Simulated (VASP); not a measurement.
## MoSe: single point with PBE+U

MoSe:

```
CELL_PARAMETERS angstrom
0.00000 3.02637 3.02637
6.05274 3.02637 3.02637
6.05274 6.05274 0.00000
ATOMIC_POSITIONS crystal
Mo 0.00000 0.00000 0.00000
Mo 0.00000 0.00000 0.50000
Se 0.50000 0.50000 0.00000
Se 0.50000 0.50000 0.50000
```

| Quantity | Value |
| --- | --- |
| Program | VASP 6.6.1 |
| Task | single point |
| Functional | PBE |
| Potentials or basis | VASP PAW PBE potentials, release 64 (Mo_sv, Se) |
| Cutoff | 500 eV |
| k mesh | 12 × 12 × 6 |
| Occupations | gaussian, width 0.1 eV |
| Spin | collinear spin |
| Starting moments | [2.0, -2.0, 0.0, 0.0] μB |
| Hubbard terms | Mo d U = 4.38 eV |
| Dipole correction | no |
| Further INCAR settings | ALGO = Normal; EDIFF = 1e-06; NBANDS = 32 |

The pressure is -9.3 GPa and the band gap on the k mesh is zero (filled and empty bands overlap). The net moment is 0.00 μB per cell and the site moments are Mo +3.65, -3.65; Se +0.06, -0.06 μB. The valence electrons inside the program's atomic spheres are Mo 12.05; Se 3.77.

Stress tensor (GPa, compression positive):
```
-9.34  0.00  0.00
 0.00 -9.21  0.00
 0.00  0.00 -9.21
```

Levels at points of the mesh, in eV from the Fermi level:
Spin up:
```
           k point  band 18  band 19  band 20  band 21  band 22  band 23
(0.00, 0.00, 0.00)    -1.39    -1.38    -1.36    -1.15     0.39     1.76
(0.50, 0.00, 0.00)    -1.59    -1.54     1.73     1.81     2.74     2.95
(0.50, 0.50, 0.00)    -2.31    -2.03    -1.09    -0.71     0.99     2.61
(0.00, 0.00, 0.50)    -1.95    -1.20    -0.83     1.82     2.98     3.39
(0.50, 0.00, 0.50)    -1.82    -1.82    -0.69    -0.37     3.02     3.10
(0.00, 0.50, 0.50)    -1.35    -1.25    -1.25    -0.51     1.69     2.46
```
Spin down:
```tsv
k point	band 18	band 19	band 20	band 21	band 22	band 23
(0.00, 0.00, 0.00)	-1.39	-1.38	-1.36	-1.15	0.39	1.76
(0.50, 0.00, 0.00)	-1.59	-1.54	1.73	1.81	2.74	2.95
(0.50, 0.50, 0.00)	-2.31	-2.03	-1.09	-0.71	0.99	2.61
(0.00, 0.00, 0.50)	-1.95	-1.20	-0.83	1.82	2.98	3.39
(0.50, 0.00, 0.50)	-1.82	-1.82	-0.69	-0.37	3.02	3.10
(0.00, 0.50, 0.50)	-1.35	-1.25	-1.25	-0.51	1.69	2.46
```

Eigenvalues of the final occupation matrices:
| site | spin | trace | eigenvalues |
| --- | --- | --- | --- |
| site 1 d | 1 | 3.75 | 0.58 0.60 0.86 0.86 0.86 |
| site 1 d | 2 | 0.15 | 0.01 0.01 0.01 0.06 0.06 |
| site 2 d | 1 | 0.15 | 0.01 0.01 0.01 0.06 0.06 |
| site 2 d | 2 | 3.75 | 0.58 0.60 0.86 0.86 0.86 |

Wall time 33 min on 1 thread of Oxide Virtual Turin-like Processor, on a shared host, peak memory 0.69 GiB.

Caveat: the cell stands under tension.
